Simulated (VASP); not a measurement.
A run of VASP 6.6.1 is set up as follows.

INCAR

```
SYSTEM = Zr
PREC = Accurate ; ENCUT = 400
EDIFF = 1E-6 ; ISMEAR = 1
SIGMA = 0.1 ; LREAL = .FALSE.
LASPH = .TRUE. ; NELM = 120
ALGO = Normal ; ISIF = 2
LWAVE = .FALSE. ; LCHARG = .FALSE.
LDIPOL = .TRUE. ; IDIPOL = 3
DIPOL = 0.5 0.5 0.387 ; GGA = PS
IVDW = 12 ; NBANDS = 32
GGA_COMPAT = .FALSE. ; NELMDL = -8
```

File KPOINTS:

```
regular mesh
0
G
  18 18 1
  0 0 0
```

The input POSCAR:

```
Zr
1.0
    3.1756135791      0.0000000000      0.0000000000
   -1.5878067895      2.7501620321      0.0000000000
    0.0000000000      0.0000000000     27.6447234330
Zr
4
Direct
    0.6666666667      0.3333333333      0.2532128787
    0.3333333333      0.6666666667      0.3399100066
    0.6666666667      0.3333333333      0.4330061088
    0.3333333333      0.6666666667      0.5231982779
```

Potentials or basis: VASP PAW PBE potentials, release 64 (Zr_sv).

Launch:

```console
$ cat potpaw_PBE.64/Zr_sv/POTCAR > POTCAR
$ mpirun -np 1 vasp_std > vasp.out
```

Q: Estimate the dispersion energy per atom.

A: -0.432 eV.

Q: Estimate the largest force.

A: 0.480 eV/Å.

Forces in eV/Å, atoms in the order of the input:
```
Zr   0.000  0.000  0.018
Zr   0.000  0.000 -0.072
Zr   0.000  0.000  0.480
Zr   0.000  0.000 -0.426
```

Caveat: the PAW data sets were made with another functional, which shifts forces and pressure a little.

Time and hardware: the PBEsol+D3(BJ) single point behind this (4 atoms in its input) took 7.5 min (wall time) on one MPI rank of Intel Xeon (Emerald Rapids). The host was shared with other jobs.
